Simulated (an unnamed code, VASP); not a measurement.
**BaZr: VASP beside the unnamed code**

```xyz
2
Lattice="3.8110 0.0000 0.0000 0.0000 3.8110 0.0000 0.0000 0.0000 3.8110" Properties=species:S:1:pos:R:3 pbc="T T T"
Ba    0.0000    0.0000    0.0000
Zr    1.9055    1.9055    1.9055
```

Alike in both runs: task relaxation of cell and atoms; functional PBE; k mesh 4 × 4 × 4; occupations gaussian, width 0.1 eV; no spin polarisation.

|  | VASP | unnamed code |
| --- | --- | --- |
| version | VASP 6.6.1 | unnamed code |
| potentials or method | VASP PAW PBE potentials, release 64 (Ba_sv, Zr_sv), cutoff 600 eV | scalar-relativistic, plane waves, PAW |
| valence electrons in the cell | 22 | 22 |

|  | VASP | unnamed code | unnamed code less VASP |
| --- | --- | --- | --- |
| gap on the k mesh at the Fermi level, each at its own relaxed structure (eV) | none | none | - |
| relaxed volume (Å³/atom) | 33.56 | 32.70 | -0.861 |
| relaxed cell length with the largest relative difference (Å) | 4.064 | 4.029 | -0.0351 |

A gap of «none» marks a metal or a gap that the smearing closes.

The k mesh is coarse, so the values compare programs but aren't converged. Spin-orbit coupling is off throughout. Noted on VASP's run: the volume moved by over 15 %.

Time and hardware:

|  | VASP | unnamed code |
| --- | --- | --- |
| wall time | not given | 3.8 s |
| run on | 1 core | 1 thread |
| processor | AMD EPYC 7R13 | Arm Neoverse V1 |
| launch command | `mpirun -np 1 vasp_std > vasp.out` | `dft run input.yaml --threads 1 --pin off --max-ram 2560MiB --backend cpu --events-out ev --progress --plain --runs-dir out` |

Each time is that of a single run on a host shared with other jobs, which can slow it. The unnamed code's time covers its whole relaxation, of 4 steps. The unnamed code was a development build. These times show the scale of the cost.
